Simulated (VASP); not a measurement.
A run of VASP 6.6.1:

Contents of INCAR:

```
PREC = Accurate
ENCUT = 520
EDIFF = 1E-7
ISMEAR = -1
SIGMA = 0.1
LREAL = False
LASPH = True
NELM = 80
ALGO = Normal
ISIF = 2
LWAVE = False
LCHARG = False
GGA = PE
NBANDS = 18
```

KPOINTS

```
Automatic mesh
0
Gamma
  11 11 11
```

File POSCAR:

```
Y
1.0
    0.0000000000      3.2371752837      3.2371752837
    3.2371752837      0.0000000000      3.2371752837
    3.2371752837      3.2371752837      0.0000000000
Y
2
Direct
   -0.1250000000     -0.1250000000     -0.1250000000
    0.1250000000      0.1250000000      0.1250000000
```

Potentials or basis: VASP PAW PBE potentials, release 64 (Y_sv).

The run is started by

```bash
$ cat potpaw_PBE.64/Y_sv/POTCAR > POTCAR
$ mpirun -np 1 vasp_std > vasp.out
```

Hardware: 1 thread of Intel Xeon 8481C, with other jobs on the host.

Question: How long does it take, and how much memory?

Answer: It took 52 s on 1 thread of Intel Xeon 8481C, on a shared host, peak memory 0.25 GiB. Counts: scf iterations 13, k points 56.
